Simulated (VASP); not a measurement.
Write the native input for VASP 6.6.1 that does the following.

| Property | Result |
| --- | --- |
| Task | single point |
| Functional | PBEsol |
| Potentials or basis | VASP PAW PBE potentials, release 64 (Ag) |
| Cutoff | 500 eV |
| k mesh | 20 × 20 × 20 |
| Occupations | fermi-dirac, width 0.15 eV |
| Spin | no spin polarisation |
| Dipole correction | no |
| Further INCAR settings | ALGO = Normal; EDIFF = 1e-06; NBANDS = 12 |

The structure of Ag lies in POSCAR:

```
Ag
1.0
    0.0000000000      2.0272056254      2.0272056254
    2.0272056254      0.0000000000      2.0272056254
    2.0272056254      2.0272056254      0.0000000000
Ag
1
Direct
    0.0000000000      0.0000000000      0.0000000000
```

One way to write it, as run:

INCAR

```
ALGO = Normal ; EDIFF = 1E-6
ENCUT = 500 ; GGA = PS
GGA_COMPAT = F ; ISIF = 2
ISMEAR = -1 ; LASPH = T
LCHARG = F ; LREAL = F
LWAVE = F ; NBANDS = 12
NELM = 120 ; PREC = Accurate
SIGMA = 0.15
```

KPOINTS

```
k-points
0
Gamma
  20 20 20
```

Potentials or basis: VASP PAW PBE potentials, release 64 (Ag).

Command:

```sh
$ cat potpaw_PBE.64/Ag/POTCAR > POTCAR
$ mpirun -np 1 vasp_std > vasp.out
```

It gave:

```
Pressure               : -0.2 GPa
Band gap on the k mesh : zero (an odd number of electrons rules out a gap without spin polarisation)
```

Caveat: the PAW data sets were made with another functional, which shifts forces and pressure a little.

Wall time 22 s on 1 thread of Intel Xeon 8481C, on a shared host, peak memory 0.18 GiB.
